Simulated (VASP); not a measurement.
# Au (Cmcm) in VASP: notebook, part 2 of 3

VASP 6.6.1.

## (3) Single point, LDA

INCAR reads:

```
PREC = Accurate
ENCUT = 520
EDIFF = 1E-7
ISMEAR = 0
SIGMA = 0.15
LREAL = F
LASPH = T
NELM = 60
ALGO = Fast
ISIF = 2
LWAVE = F
LCHARG = F
NBANDS = 18
```

KPOINTS reads:

```
regular mesh
0
Gamma
  22 22 12
```

POSCAR reads:

```
Au
1.0
    1.3280935250     -2.4052250639      0.0000000000
    1.3280935250      2.4052250639      0.0000000000
    0.0000000000      0.0000000000      5.5255786781
Au
2
Direct
    0.6653279700      0.3346720300      0.2500000000
    0.3346720300      0.6653279700      0.7500000000
```

Potentials or basis: VASP PAW LDA potentials, release 64 (Au).

The run is started by

```console
cat potpaw_LDA.64/Au/POTCAR > POTCAR
mpirun -np 1 vasp_std > vasp.out
```

OUTCAR:

```text
PREC = Accurate
   ENCUT = 520
   EDIFF = 1E-7
   ISMEAR = 0
   LREAL = F
   LASPH = T
   NELM = 60
   ISIF = 2

 ion  position               nearest neighbor table
   1  0.665  0.335  0.250-   2 3.17   2 3.17   2 3.17   2 3.17   2 3.19   2 3.19
   2  0.335  0.665  0.750-   1 3.17   1 3.17   1 3.17   1 3.17   1 3.19   1 3.19

  LATTYP: Found a base centered orthorhombic cell.
 ALAT       =     2.6561870500
 B/A-ratio  =     1.8110359087
 C/A-ratio  =     2.0802671552

  Lattice vectors:

 A1 = (   1.3280935250,  -2.4052250639,   0.0000000000)
 A2 = (   1.3280935250,   2.4052250639,   0.0000000000)
 A3 = (   0.0000000000,   0.0000000000,   5.5255786781)

Analysis of symmetry for initial positions (statically):
=====================================================================
 Subroutine PRICEL returns:
 Original cell was already a primitive cell.

 Routine SETGRP: Setting up the symmetry group for a
 base centered orthorhombic supercell.

 Subroutine GETGRP returns: Found  8 space group operations
 (whereof  4 operations were pure point group operations)
 out of a pool of  8 trial point group operations.

The static configuration has the point symmetry C_2h.
 The point group associated with its full space group is D_2h.

Analysis of symmetry for dynamics (positions and initial velocities):
=====================================================================
 Subroutine PRICEL returns:
 Original cell was already a primitive cell.

 Routine SETGRP: Setting up the symmetry group for a
 base centered orthorhombic supercell.

 Subroutine GETGRP returns: Found  8 space group operations
 (whereof  4 operations were pure point group operations)
 out of a pool of  8 trial point group operations.

The dynamic configuration has the point symmetry C_2h.
 The point group associated with its full space group is D_2h.

 Subroutine INISYM returns: Found  8 space group operations
 (whereof  4 operations are pure point group operations),
 and found     1 'primitive' translations

----------------------------------------------------------------------------------------

                                     Primitive cell

  volume of cell :      35.3014

  direct lattice vectors                    reciprocal lattice vectors
     1.328093525 -2.405225064  0.000000000     0.376479510 -0.207880754  0.000000000
     1.328093525  2.405225064  0.000000000     0.376479510  0.207880754  0.000000000
     0.000000000  0.000000000  5.525578678     0.000000000  0.000000000  0.180976520

  length of vectors
     2.747533443  2.747533443  5.525578678     0.430059565  0.430059565  0.180976520

  position of ions in fractional coordinates (direct lattice)
     0.665327970  0.334672030  0.250000000
     0.334672030  0.665327970  0.750000000

  ion indices of the primitive-cell ions
   primitive index   ion index
                 1           1
                 2           2

----------------------------------------------------------------------------------------

 KPOINTS: regular mesh

Automatic generation of k-mesh.
 Grid dimensions read from file:
 generate k-points for:   22   22   12

 Generating k-lattice:

  Cartesian coordinates                     Fractional coordinates (reciprocal lattice)
     0.017112705 -0.009449125  0.000000000     0.045454545  0.000000000  0.000000000
     0.017112705  0.009449125  0.000000000     0.000000000  0.045454545  0.000000000
     0.000000000  0.000000000  0.015081377     0.000000000  0.000000000  0.083333333

  Length of vectors
     0.019548162  0.019548162  0.015081377

  Shift w.r.t. Gamma in fractional coordinates (k-lattice)
     0.000000000  0.000000000  0.000000000

 Subroutine IBZKPT returns following result:
 ===========================================

 Found    931 irreducible k-points:

 Following reciprocal coordinates:
            Coordinates               Weight
  0.000000  0.000000  0.000000      1.000000
  0.045455  0.000000  0.000000      4.000000
  0.090909  0.000000  0.000000      4.000000
  0.136364  0.000000  0.000000      4.000000
  0.181818 -0.000000  0.000000      4.000000
  0.227273 -0.000000  0.000000      4.000000
[... 16 lines left out ...]
  0.500000  0.045455  0.000000      4.000000
 -0.454545  0.045455  0.000000      4.000000
 [... further k-points ...]
   k-points           NKPTS =    931   k-points in BZ     NKDIM =    931   number of bands    NBANDS=     18
   number of dos      NEDOS =    301   number of ions     NIONS =      2
   total plane-waves  NPLWV =  16800
   dimension x,y,z NGX =    20 NGY =   20 NGZ =   42
   dimension x,y,z NGXF=    40 NGYF=   40 NGZF=   84
   ions per type =               2
   NGX,Y,Z   is equivalent  to a cutoff of  12.10, 12.10, 12.64 a.u.
   NGXF,Y,Z  is equivalent  to a cutoff of  24.20, 24.20, 25.27 a.u.
 SYSTEM =  unknown system
   PREC   = accura    normal or accurate (medium, high low for compatibility)
   ISTART =      0    job   : 0-new  1-cont  2-samecut
   ICHARG =      2    charge: 1-file 2-atom 10-const
   ISPIN  =      1    spin polarized calculation?
   LNONCOLLINEAR =      F non collinear calculations
   LSORBIT =      F    spin-orbit coupling
   LASPH  =      T    aspherical Exc in radial PAW
   ENCUT  =  520.0 eV  38.22 Ry    6.18 a.u.   5.11  5.11 10.27*2*pi/ulx,y,z
   NELM   =     60;   NELMIN=  2; NELMDL= -5     # of ELM steps
   EDIFF  = 0.1E-06   stopping-criterion for ELM
   LREAL  =      F    real-space projection
   EDIFFG = 0.1E-05   stopping-criterion for IOM
   NSW    =      0    number of steps for IOM
   IBRION =     -1    ionic relax: 0-MD 1-quasi-New 2-CG
   NFREE  =      0    steps in history (QN), initial steepest desc. (CG)
   ISIF   =      2    stress and relaxation
   ISYM   =      2    0-nonsym 1-usesym 2-fastsym
   POTIM  = 0.5000    time-step for ionic-motion
   TEBEG  =    0.0;   TEEND  =   0.0 temperature during run
   PSTRESS=    0.0 pullay stress
   NELECT =      22.0000    total number of electrons
   NUPDOWN=      -1.0000    fix difference up-down
   EMIN   =  10.00;   EMAX   =-10.00  energy-range for DOS
   EFERMI =   0.00;   METHOD = LEGACY
   ISMEAR =     0;   SIGMA  =   0.15  broadening in eV -4-tet -1-fermi 0-gaus
   EFERMI_NEDOS =   21; number of points for ismear=-14 and -15
   IALGO  =     68    algorithm
   IMIX   =      4    mixing-type and parameters
     AMIX     =   0.40;   BMIX     =  1.00
     AMIX_MAG =   1.60;   BMIX_MAG =  1.00
  volume/ion in A,a.u.               =      17.65       119.11
  Fermi-wavevector in a.u.,A,eV,Ry     =   1.398358  2.642513 26.604898  1.955405
  Thomas-Fermi vector in A             =   2.521524
   LORBIT       =      0    0 simple, 1 ext, 2 COOP (PROOUT), +10 PAW based schemes
   GGA     = CA    functional components
   LHFCALC =     F    Hartree Fock is set to
   AEXX    =    0.0000 exact exchange contribution
   IVDW    =     0    specifies the selected vdW correction
   LEPSILON=     F    determine dielectric tensor
   LRPA    =     F    only Hartree local field effects (RPA)
 non-spin polarized calculation
 RMM-DIIS sequential band-by-band and
 Gauss-broadening in eV      SIGMA  =   0.15
  energy-cutoff  :      520.00
  volume of cell :       35.30
 maximum number of plane-waves:       968
   NGX = 11   NGY = 11   NGZ = 21

 number of electron      22.0000005 magnetization

 Free energy of the ion-electron system (eV)
  ---------------------------------------------------
  ext. energy  EPLUGINS =         0.00000000
  ---------------------------------------------------
  free energy    TOTEN  =        -8.59148411 eV

  energy without entropy =       -8.58403303  energy(sigma->0) =       -8.58775857

 E-fermi :   8.6573     XC(G=0): -12.7278

 val. band max:        8.6569362609   @ k =  -0.1364   0.0909   0.0000
 cond. band min:       8.6573791855   @ k =  -0.3182   0.1364   0.1667
 fundamental gap:      0.0004429246
 Fermi energy:         8.6573158672

 k-point     1 :       0.0000    0.0000    0.0000
  band No.  band energies     occupation
      1      -0.9795      2.00000
      2       0.6213      2.00000
      3       3.0584      2.00000
      4       3.6646      2.00000
      5       3.8013      2.00000
      6       4.4059      2.00000
[... 10 lines left out ...]
     17      29.4798      0.00000
     18      29.5168      0.00000
[... 466 lines left out ...]
      2       1.6906      2.00000
      3       2.6407      2.00000
      4       3.8813      2.00000
      5       4.5278      2.00000
      6       5.0321      2.00000
[... 10 lines left out ...]
     17      20.9548      0.00000
     18      24.2074      0.00000

 [... further k-points ...]

------------------------ aborting loop because EDIFF is reached ----------------------------------------

  FORCE on cell =-STRESS in cart. coord.  units (eV):
  Direction    XX          YY          ZZ          XY          YZ          ZX
  --------------------------------------------------------------------------------------
  -------------------------------------------------------------------------------------
  Total        2.1437384      0.3778127     -2.4947063      0.0000000      0.0000000      0.0000000
  in kB       97.2949338     17.1472707   -113.2238363      0.0000000      0.0000000      0.0000000
  external PRESSURE =       0.4061227 kB  Pullay stress =       0.0000000 kB

 VOLUME and BASIS-vectors are now :
 -----------------------------------------------------------------------------
  energy-cutoff  :      520.00
  volume of cell :       35.30
      direct lattice vectors                 reciprocal lattice vectors
     1.328093525 -2.405225064  0.000000000     0.376479510 -0.207880754  0.000000000
     1.328093525  2.405225064  0.000000000     0.376479510  0.207880754  0.000000000
     0.000000000  0.000000000  5.525578678     0.000000000  0.000000000  0.180976520

 POSITION                                       TOTAL-FORCE (eV/Angst)
 -----------------------------------------------------------------------------------
      1.32809     -0.79530      1.38139         0.000000     -0.016468      0.000000
      1.32809      0.79530      4.14418         0.000000      0.016468     -0.000000
 -----------------------------------------------------------------------------------
    total drift:                                0.000000     -0.000000     -0.000000

  FREE ENERGIE OF THE ION-ELECTRON SYSTEM (eV)
  ---------------------------------------------------
  free  energy   TOTEN  =        -8.5914841086 eV

  energy  without entropy=       -8.5840330319  energy(sigma->0) =       -8.58775857
```

stdout:

```text
POSCAR found type information on POSCAR Au
 POSCAR found :  1 types and       2 ions
 scaLAPACK will be used
 LDA part: xc-table for (Slater(with rela. corr.)+CA(PZ))
 , standard interpolation
 POSCAR, INCAR and KPOINTS ok, starting setup
 FFT: planning ... GRIDC
 FFT: planning ... GRID_SOFT
 FFT: planning ... GRID
 WAVECAR not read
 entering main loop
```

Run time: 3.3 min. Hardware: 1 thread of AMD EPYC 9R45 (Zen 5), shared host; peak memory 0.5 GiB.

What came out:

* Free energy: -8.5915 eV
* Pressure: 0.0 GPa
* Largest force: 0.016 eV/Å
* Band gap on the k mesh: zero (bands 11 and 12 overlap by 7.36 eV)

Forces on the atoms (eV/Å):
```
Au   0.000 -0.016  0.000
Au   0.000  0.016  0.000
```

Levels at points of the mesh, in eV from the Fermi level:
```csv
k point,band 9,band 10,band 11,band 12,band 13,band 14
"(0.00, 0.00, 0.00)",-2.50,-2.10,-1.97,-1.93,0.36,11.61
"(0.50, 0.00, 0.00)",-1.15,-1.10,0.90,2.41,5.42,6.59
"(0.50, 0.50, 0.00)",-1.24,-1.19,0.60,1.94,4.80,6.20
"(0.00, 0.00, 0.50)",-2.37,-2.37,-2.21,-2.21,6.56,6.56
"(0.50, 0.00, 0.50)",-1.12,-1.12,0.91,0.91,4.98,4.98
"(0.50, 0.50, 0.50)",-1.21,-1.21,0.48,0.48,4.29,4.29
```

Caveat: the stress differs along the axes, from -11 to 10 GPa; spin-orbit coupling is left out, which moves the levels of the heavy elements.

(Part 2 of 3 ends here.)
